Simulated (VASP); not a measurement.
A run of VASP 6.6.1 is set up as follows.

The input INCAR:

```
PREC = Accurate
ENCUT = 400
EDIFF = 1E-8
ISMEAR = -1
SIGMA = 0.02
LREAL = False
LASPH = True
NELM = 120
ALGO = Normal
ISIF = 2
LWAVE = False
LCHARG = False
LEFG = True
NBANDS = 47
GGA_COMPAT = False
```

The input KPOINTS:

```
Automatic mesh
0
Gamma
  5 5 5
```

Contents of POSCAR:

```
Cs2SnI6
1.0
    0.0000000000      5.8150000000      5.8150000000
    5.8150000000      0.0000000000      5.8150000000
    5.8150000000      5.8150000000      0.0000000000
Cs Sn I
2 1 6
Direct
    0.2500000000      0.2500000000      0.2500000000
    0.7500000000      0.7500000000      0.7500000000
    0.0000000000      0.0000000000      0.0000000000
    0.7512468976      0.2487531024      0.2487531024
    0.2487531024      0.7512468976      0.2487531024
    0.2487531024      0.7512468976      0.7512468976
    0.7512468976      0.2487531024      0.7512468976
    0.2487531024      0.2487531024      0.7512468976
    0.7512468976      0.7512468976      0.2487531024
```

Potentials or basis: VASP PAW LDA potentials, release 64 (Cs_sv, Sn_d, I).

The run is started by

```sh
$ cat potpaw_LDA.64/Cs_sv/POTCAR potpaw_LDA.64/Sn_d/POTCAR potpaw_LDA.64/I/POTCAR > POTCAR
$ mpirun -np 1 vasp_std > vasp.out
```

Problem. Predict the band gap on the k mesh.

Solution. Zero (filled and empty bands touch).

Problem. What does it give for the largest force?

Solution. 0.163 eV/Å.

Problem. Predict the pressure.

Solution. -1.4 GPa.

Forces in eV/Å, atoms in the order of the input:
```
Cs   0.000  0.000  0.000
Cs   0.000  0.000  0.000
Sn   0.000  0.000  0.000
I   -0.163  0.000  0.000
I    0.000 -0.163  0.000
I    0.163  0.000  0.000
I    0.000  0.163  0.000
I    0.000  0.000 -0.163
I    0.000  0.000  0.163
```

Caveat: semilocal functionals underestimate gaps, and a narrow one can read as zero; without QUAD_EFG the Cq values of the log hold for a quadrupole moment of 1 mb, not for the nuclei; spin-orbit coupling is left out, which moves the levels of the heavy elements.

The VASP run behind this (9 atoms in its input) took 2.6 min of wall time on one MPI rank of Intel Xeon 6975P-C (Granite Rapids). The host was shared, so the time is rough.
